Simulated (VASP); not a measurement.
Here is a VASP 6.6.1 calculation.

File INCAR:

```
SYSTEM = BH4Pt
ALGO = Normal
EDIFF = 1E-6
ENCUT = 500
GGA = PE
GGA_COMPAT = .FALSE.
ISIF = 2
ISMEAR = 0
LASPH = .TRUE.
LCHARG = .FALSE.
LREAL = .FALSE.
LWAVE = .FALSE.
NBANDS = 18
NELM = 120
PREC = Accurate
SIGMA = 0.1
```

File KPOINTS:

```
k-points
0
G
  6 6 6
  0 0 0
```

Contents of POSCAR:

```
BH4Pt
1.0
    0.0000000000      2.8436619838      2.8436619838
    2.8436619838      0.0000000000      2.8436619838
    2.8436619838      2.8436619838      0.0000000000
B H Pt
1 4 1
Direct
    0.5000000000      0.5000000000      0.5000000000
    0.6281391880      0.6281391880      0.6281391880
    0.6281391880      0.6281391880      0.1155824360
    0.6281391880      0.1155824360      0.6281391880
    0.1155824360      0.6281391880      0.6281391880
    0.2500000000      0.2500000000      0.2500000000
```

Potentials or basis: VASP PAW PBE potentials, release 64 (B, H, Pt).

Launch:

```sh
$ cat potpaw_PBE.64/B/POTCAR potpaw_PBE.64/H/POTCAR potpaw_PBE.64/Pt/POTCAR > POTCAR
$ mpirun -np 1 vasp_std > vasp.out
```

Q: Predict the pressure.

A: -0.5 GPa.

Q: Predict the largest force.

A: 0.019 eV/Å.

Forces on the atoms (eV/Å):
```
B    0.000  0.000  0.000
H   -0.011 -0.011 -0.011
H    0.011  0.011 -0.011
H    0.011 -0.011  0.011
H   -0.011  0.011  0.011
Pt   0.000  0.000  0.000
```

Caveat: an odd number of electrons without spin polarisation forces a metal; a magnetic or distorted state may lie lower.

The PBE single point behind this (6 atoms in its input) took 17 s of wall time on one MPI rank of Intel Xeon 8259CL. The host was shared with other jobs, which can slow a run.
